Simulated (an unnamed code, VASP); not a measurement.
## C in VASP and in the unnamed code

Contents of POSCAR:

```
C
1.0
    2.5098430528      0.0000000000      0.0000000000
   -1.2549215264      2.1735878433      0.0000000000
    0.0000000000      0.0000000000      8.2802486716
C
8
Direct
    0.0000000000      0.0000000000      0.0008143108
    0.3333333333      0.6666666667      0.2492477432
    0.0000000000      0.0000000000      0.5008143108
    0.6666666667      0.3333333333      0.7492477432
    0.0000000000      0.0000000000      0.1866856892
    0.3333333333      0.6666666667      0.4382522568
    0.0000000000      0.0000000000      0.6866856892
    0.6666666667      0.3333333333      0.9382522568
```

INCAR.step1

```
SYSTEM = C
PREC     = Accurate       ! precision mode
ENCUT    = 520            ! plane-wave cutoff, eV
ISMEAR   = 0              ! smearing method
SIGMA    = 0.01           ! smearing width, eV
LREAL    = .False.        ! projectors in reciprocal space
LASPH    = .True.         ! aspherical terms in the spheres
NELM     = 100            ! most SCF steps
NBANDS   = 26             ! bands
GGA      = PE             ! functional
ALGO     = Normal         ! electronic algorithm
EDIFF    = 1E-4           ! SCF threshold, eV
LWAVE    = .True.         ! write WAVECAR
LCHARG   = .False.        ! write CHGCAR
```

Contents of INCAR.step2:

```
SYSTEM = C
PREC     = Accurate       ! precision mode
ENCUT    = 520            ! plane-wave cutoff, eV
EDIFF    = 1E-6           ! SCF threshold, eV
ISMEAR   = 0              ! smearing method
SIGMA    = 0.01           ! smearing width, eV
LREAL    = .False.        ! projectors in reciprocal space
LASPH    = .True.         ! aspherical terms in the spheres
NELM     = 100            ! most SCF steps
ALGO     = Normal         ! electronic algorithm
ISIF     = 2              ! what is computed and relaxed
LWAVE    = .False.        ! write WAVECAR
LCHARG   = .False.        ! write CHGCAR
METAGGA  = R2SCAN         ! meta-GGA
LMIXTAU  = .True.       
NBANDS   = 26             ! bands
ISTART   = 1
```

Contents of KPOINTS:

```
regular mesh
0
Gamma
  12 12 4
  0 0 0
```

Input for the unnamed code:

```yaml
crystal:
  lattice:
    - [2.5098430528, 0.0, 0.0]
    - [-1.2549215264, 2.1735878433, 0.0]
    - [0.0, 0.0, 8.2802486716]
  atoms:
    - { symbol: C, position: [0.0, 0.0, 0.0008143108] }
    - { symbol: C, position: [0.3333333333, 0.6666666667, 0.2492477432] }
    - { symbol: C, position: [0.0, 0.0, 0.5008143108] }
    - { symbol: C, position: [0.6666666667, 0.3333333333, 0.7492477432] }
    - { symbol: C, position: [0.0, 0.0, 0.1866856892] }
    - { symbol: C, position: [0.3333333333, 0.6666666667, 0.4382522568] }
    - { symbol: C, position: [0.0, 0.0, 0.6866856892] }
    - { symbol: C, position: [0.6666666667, 0.3333333333, 0.9382522568] }
kpoints:
  mp_grid: { grid: [12, 12, 4] }
  band_path:
    path:
      - [0.0, 0.0, 0.0]
      - [0.5, 0.0, 0.0]
      - [0.3333333333, 0.3333333333, 0.0]
      - [0.0, 0.0, 0.5]
      - [0.5, 0.0, 0.5]
      - [0.3333333333, 0.3333333333, 0.5]
      - [0.0, 0.408854, 0.0]
    npoints: 1
hamiltonian:
  xc: r2scan
scf:
  occupations: { method: fixed }
  n_extra_bands: 6
output:
  forces: true
  stress: true
  eigenvalues: true
```

Alike in both runs: task single point; functional r2SCAN; k mesh 12 × 12 × 4; no spin polarisation.

|  | VASP | unnamed code |
| --- | --- | --- |
| version | VASP 6.6.1 | unnamed code |
| potentials or method | VASP PAW PBE potentials, release 64 (C) | plane waves, PAW |
| plane-wave cutoff (eV) | 520 | 500 |
| occupations | gaussian, width 0.01 eV | fixed |
| valence electrons in the cell | 32 | 32 |

|  | VASP | unnamed code | unnamed code less VASP |
| --- | --- | --- | --- |
| gap on the k mesh at the Fermi level (eV) | 4.78 | 4.80 | +0.023 |
| pressure (GPa) | 1.1 | 0.0 | -1.11 |

VASP's potentials were made for PBE, not for r2SCAN.

How long it took:

- unnamed code: 2.6 s of wall time on 4 threads of an Arm Neoverse V1, started by `dft run input.yaml --threads 4 --pin off --max-ram 7372MiB --backend cpu --events-out ev --progress --plain --runs-dir out`.

Each time is that of a single run on a host shared with other jobs, which can slow it. A run may also have computed things that aren't shown. The unnamed code was a development build. These times show the scale of the cost.
